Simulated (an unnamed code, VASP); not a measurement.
# Two plane-wave programs on Be2H3

INCAR

```
PREC = Accurate
ENCUT = 600
EDIFF = 1E-7
ISMEAR = 0
SIGMA = 0.1
LREAL = False
LASPH = True
NELM = 100
ALGO = Normal
ISIF = 3
LWAVE = False
LCHARG = False
GGA = PE
IBRION = 2
NSW = 90
EDIFFG = -0.04
```

Contents of KPOINTS:

```
Automatic mesh
0
Gamma
  6 6 6
```

The input POSCAR:

```
Be2H3
1.0
    2.2088922884      1.2753045573      4.0205156756
   -2.2088922884      1.2753045573      4.0205156756
    0.0000000000     -2.5506091147      4.0205156756
Be H
4 6
Direct
    0.8521800000      0.8521800000      0.8521800000
    0.6478200000      0.6478200000      0.6478200000
    0.1478200000      0.1478200000      0.1478200000
    0.3521800000      0.3521800000      0.3521800000
    0.0562500000      0.4437500000      0.7500000000
    0.7500000000      0.0562500000      0.4437500000
    0.4437500000      0.7500000000      0.0562500000
    0.9437500000      0.5562500000      0.2500000000
    0.2500000000      0.9437500000      0.5562500000
    0.5562500000      0.2500000000      0.9437500000
```

Input for the unnamed code:

```yaml
crystal:
  lattice:
    - [2.2088922884, 1.2753045573, 4.0205156756]
    - [-2.2088922884, 1.2753045573, 4.0205156756]
    - [0.0, -2.5506091147, 4.0205156756]
  atoms:
    - { symbol: Be, position: [0.85218, 0.85218, 0.85218] }
    - { symbol: Be, position: [0.64782, 0.64782, 0.64782] }
    - { symbol: Be, position: [0.14782, 0.14782, 0.14782] }
    - { symbol: Be, position: [0.35218, 0.35218, 0.35218] }
    - { symbol: H, position: [0.05625, 0.44375, 0.75] }
    - { symbol: H, position: [0.75, 0.05625, 0.44375] }
    - { symbol: H, position: [0.44375, 0.75, 0.05625] }
    - { symbol: H, position: [0.94375, 0.55625, 0.25] }
    - { symbol: H, position: [0.25, 0.94375, 0.55625] }
    - { symbol: H, position: [0.55625, 0.25, 0.94375] }
basis:
  ecutwfc: 420
kpoints:
  mp_grid: { grid: [6, 6, 6] }
hamiltonian:
  xc: pbe
scf:
  occupations: { method: gaussian, width: 0.1 }
  lower_state_search: "off"
output:
  forces: true
  stress: true
  eigenvalues: true
relax:
  adjacent_minimum: "off"
  f_tol: 0.04
  max_steps: 70
  cell: { stress_tol: 0.4 }
```

Alike in both runs: task relaxation of cell and atoms; functional PBE; k mesh 6 × 6 × 6; occupations gaussian, width 0.1 eV; no spin polarisation.

|  | VASP | unnamed code |
| --- | --- | --- |
| version | VASP 6.6.1 | unnamed code |
| potentials or method | VASP PAW PBE potentials, release 64 (Be, H) | scalar-relativistic, plane waves, PAW |
| plane-wave cutoff (eV) | 600 | 420 |
| valence electrons in the cell | 14 | 14 |

|  | VASP | unnamed code | unnamed code less VASP |
| --- | --- | --- | --- |
| gap on the k mesh at the Fermi level, each at its own relaxed structure (eV) | none | none | - |
| relaxed volume (Å³/atom) | 6.31 | 6.34 | +0.034 |
| relaxed length of the cell vector where the two differ most in proportion (Å) | 5.394 | 5.414 | +0.0201 |

A gap of «none» marks a metal or a gap that the smearing closes.

How long it took:

|  | unnamed code | VASP |
| --- | --- | --- |
| wall time | 18 s | not given |
| run on | 1 thread | 1 core |
| processor | Intel Xeon 6975P-C (Granite Rapids) | virtual AMD Turin |
| launch command | `dft run input.yaml --threads 1 --pin off --max-ram 2560MiB --backend cpu --events-out ev --progress --plain --runs-dir out` | `mpirun -np 1 vasp_std > vasp.out` |

Each time is that of a single run on a host shared with other jobs, which can slow it. The unnamed code's time covers its whole relaxation, of 15 steps. The unnamed code was a development build. These times show the scale of the cost.
